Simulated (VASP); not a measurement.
A run of VASP 6.6.1 is set up as follows.

The input INCAR:

```
ALGO = Normal
EDIFF = 1E-7
ENCUT = 520
GGA = PS
GGA_COMPAT = False
ISIF = 2
ISMEAR = 0
KPAR = 2
LASPH = True
LCHARG = True
LMAXMIX = 4
LORBIT = 11
LORBMOM = True
LREAL = False
LSORBIT = True
LVHAR = True
LWAVE = False
MAGMOM = 0 0 0 0 0 1
NBANDS = 33
NELM = 150
PREC = Accurate
SIGMA = 0.0994
```

Contents of KPOINTS:

```
k-points
0
Gamma
  11 11 10
```

POSCAR

```
WF
1.0
    1.5206208100      2.6337914800      0.0000000000
   -1.5206208100      2.6337914800      0.0000000000
    0.0000000000      0.0000000000      2.9701811100
F W
1 1
Direct
    0.0000000000      0.0000000000      0.0000000000
    0.6666700000      0.6666600000      0.5000000000
```

Potentials or basis: VASP PAW PBE potentials, release 64 (F, W_sv).

Launch:

```console
$ cat potpaw_PBE.64/F/POTCAR potpaw_PBE.64/W_sv/POTCAR > POTCAR
$ mpirun -np 2 vasp_ncl > vasp.out
```

Q: Predict the net moment.

A: 0.00 μB per cell.

Q: Predict the pressure.

A: 20.8 GPa.

Stress tensor (GPa, compression positive):
```
14.84  0.00  0.00
 0.00 14.84  0.00
 0.00  0.00 32.63
```

Caveat: the stress differs along the axes, from 15 to 33 GPa; the PAW data sets were made with another functional, which shifts forces and pressure a little.

The PBEsol single point with spin-orbit coupling behind this (2 atoms in its input) took 3 min of wall time on 2 MPI ranks of Intel Xeon 6975P-C (Granite Rapids). The host was shared with other jobs.
